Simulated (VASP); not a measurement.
Crystal: Mg5SiN2.

```
Mg Si N
1.0
     4.26129    0.00000    0.00000
     0.00000    4.26129    0.00000
     0.00000    0.00000    5.91529
Mg Si N
5 1 2
Direct
  0.50000 0.00000 0.25000
  0.00000 0.50000 0.25000
  0.50000 0.00000 0.75000
  0.00000 0.50000 0.75000
  0.00000 0.00000 0.00000
  0.50000 0.50000 0.50000
  0.50000 0.50000 0.00000
  0.00000 0.00000 0.50000
```

The cell was generated, and may not be a known phase.

| Quantity | Value |
| --- | --- |
| Program | VASP 6.6.1 |
| Task | relaxation of cell and atoms |
| Functional | PBE |
| Potentials or basis | VASP PAW PBE potentials, release 64 (Mg, Si, N) |
| Cutoff | 600 eV |
| k mesh | 3 × 3 × 2 |
| Occupations | gaussian, width 0.15 eV |
| Spin | no spin polarisation |

At the start: pressure 15.1 GPa; volume 13.43 Å³/atom.

Question: Where does the relaxation end?

Answer: Over 7 steps the energy falls by 147.4 meV/atom and the volume is 15.90 Å³/atom (+18.4 %); space group P4/mmm (No. 123, to 0.1 Å) before and after.

Step by step:
```tsv
step	energy change (eV)	largest force (eV/Å)	pressure (GPa)	volume (Å³)
1	0.0000	1.3766	15.10	107.41
2	-1.0813	0.6001	-0.79	128.28
3	-1.0824	0.5829	-1.14	129.01
4	-1.1464	0.3445	-0.45	127.75
5	-1.1730	0.0118	0.61	126.09
6	-1.1735	0.0572	0.47	126.30
7	-1.1796	0.0267	0.08	127.19
```

Final structure:
```cif
data_structure
_symmetry_space_group_name_H-M 'P 1'
_symmetry_Int_Tables_number 1
_cell_length_a 4.5496
_cell_length_b 4.5496
_cell_length_c 6.1449
_cell_angle_alpha 90.000
_cell_angle_beta 90.000
_cell_angle_gamma 90.000
_cell_volume 127.19
loop_
_atom_site_label
_atom_site_type_symbol
_atom_site_fract_x
_atom_site_fract_y
_atom_site_fract_z
_atom_site_occupancy
Mg1 Mg 0.50000 0.00000 0.27351 1
Mg2 Mg 0.00000 0.50000 0.27351 1
Mg3 Mg 0.50000 0.00000 0.72649 1
Mg4 Mg 0.00000 0.50000 0.72649 1
Mg5 Mg 0.00000 0.00000 0.00000 1
Si1 Si 0.50000 0.50000 0.50000 1
N1 N 0.50000 0.50000 0.00000 1
N2 N 0.00000 0.00000 0.50000 1
```

Caveat: the k points lie up to 0.51 Å⁻¹ apart in the final cell, too coarse for converged energies and pressures of a metal; the volume moved by over 15 % at a fixed basis, so the end points are rough.

Cost: the PBE cell relaxation behind this (8 atoms in its input) needed 2.7 min (wall time) on one MPI rank of Intel Xeon 8481C. Launch command: `mpirun -np 1 vasp_std > vasp.out`. The host was shared with other jobs.
